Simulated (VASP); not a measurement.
## Na2Te2H: single point with PBE

Crystal: Na2Te2H.

```
CELL_PARAMETERS angstrom
0.00000 4.50596 5.79268
3.64054 0.00000 5.79268
3.64054 4.50596 0.00000
ATOMIC_POSITIONS crystal
Na 0.50000 0.00000 0.00000
Na 0.00000 0.50000 0.50000
Te 0.72341 0.27659 0.72341
Te 0.27659 0.72341 0.27659
H 0.50000 0.50000 0.50000
```

The cell was generated, and may not be a known phase.

```yaml
Program: VASP 6.6.1
Task: single point
Functional: PBE
Potentials_or_basis: VASP PAW PBE potentials, release 64 (Na_pv, Te, H)
Cutoff: 500 eV
k_mesh: 4 × 4 × 4
Occupations: gaussian, width 0.2 eV
Spin: no spin polarisation
Dipole_correction: no
Further_INCAR_settings: ALGO = Normal; EDIFF = 1e-06; NBANDS = 22
```

```
Pressure               : 0.0 GPa
Largest force          : 0.008 eV/Å
Band gap on the k mesh : zero (an odd number of electrons rules out a gap without spin polarisation)
```

Forces on the atoms (eV/Å):
```
Na   0.000  0.000  0.000
Na   0.000  0.000  0.000
Te   0.000  0.008  0.000
Te   0.000 -0.008  0.000
H    0.000  0.000  0.000
```

Stress tensor (GPa, compression positive):
```
-0.02  0.00  0.00
 0.00  0.08  0.00
 0.00  0.00 -0.03
```

Levels at points of the mesh, in eV from the Fermi level:
| k point | band 9 | band 10 | band 11 | band 12 | band 13 | band 14 | band 15 | band 16 | band 17 | band 18 |
| --- | --- | --- | --- | --- | --- | --- | --- | --- | --- | --- |
| (0.00, 0.00, 0.00) | -4.66 | -2.89 | -2.65 | -1.86 | -1.15 | -0.09 | 0.55 | 2.47 | 2.67 | 3.38 |
| (0.50, 0.00, 0.00) | -4.65 | -2.60 | -2.36 | -1.92 | -1.35 | -1.05 | 1.64 | 2.04 | 3.57 | 3.68 |
| (0.50, 0.50, 0.00) | -4.65 | -3.50 | -2.97 | -1.42 | -1.12 | 0.53 | 2.23 | 2.38 | 3.34 | 4.09 |
| (0.50, 0.00, 0.50) | -4.84 | -3.22 | -2.28 | -2.28 | -0.52 | 0.99 | 1.38 | 1.45 | 1.49 | 3.65 |
| (0.00, 0.50, 0.50) | -4.83 | -3.32 | -2.97 | -1.79 | -0.51 | 0.99 | 1.27 | 2.17 | 2.89 | 2.98 |

Wall time 100 s on 1 thread of Intel Xeon 8481C, on a shared host, peak memory 0.35 GiB.

Caveat: spin-orbit coupling is left out, which moves the levels of the heavy elements; an odd number of electrons without spin polarisation forces a metal; a magnetic or distorted state may lie lower.
